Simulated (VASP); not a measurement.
A run of VASP 6.6.1 is set up as follows.

The input INCAR:

```
SYSTEM = HBr
PREC     = Accurate       ! precision mode
ENCUT    = 520            ! plane-wave cutoff, eV
EDIFF    = 1E-6           ! SCF threshold, eV
ISMEAR   = -1             ! smearing method
SIGMA    = 0.02           ! smearing width, eV
LREAL    = .False.        ! projectors in reciprocal space
LASPH    = .True.         ! aspherical terms in the spheres
NELM     = 80             ! most SCF steps
ALGO     = Normal         ! electronic algorithm
ISIF     = 2              ! what is computed and relaxed
LWAVE    = .False.        ! write WAVECAR
LCHARG   = .True.         ! write CHGCAR
GGA      = CA             ! functional
LELF     = .True.         ! ELF
LVHAR    = .True.       
NBANDS   = 11             ! bands
```

KPOINTS

```
Automatic mesh
0
Gamma
  7 7 7
  0 0 0
```

File POSCAR:

```
HBr
1.0
    0.0000000000      2.8200000000      3.0315000000
    2.7775000000      0.0000000000      3.0315000000
    2.7775000000      2.8200000000      0.0000000000
H Br
1 1
Direct
    0.1776427204     -0.1391726561     -0.1732593871
    0.3223572796      0.6391726561      1.1732593871
```

Potentials or basis: VASP PAW LDA potentials, release 64 (H, Br).

The run is started by

```console
$ cat potpaw_LDA.64/H/POTCAR potpaw_LDA.64/Br/POTCAR > POTCAR
$ mpirun -np 1 vasp_std > vasp.out
```

What does it give for the largest force?

0.046 eV/Å.

Predict the band gap on the k mesh.

3.63 eV, direct.

Forces on the atoms (eV/Å):
```
H    0.045 -0.012 -0.003
Br  -0.045  0.012  0.003
```

A k mesh can miss the band edges.

Cost: the LDA single point behind this (2 atoms in its input) needed 2 min of wall time on one MPI rank of Intel Xeon 8259CL. The host was shared with other jobs, which can slow a run.
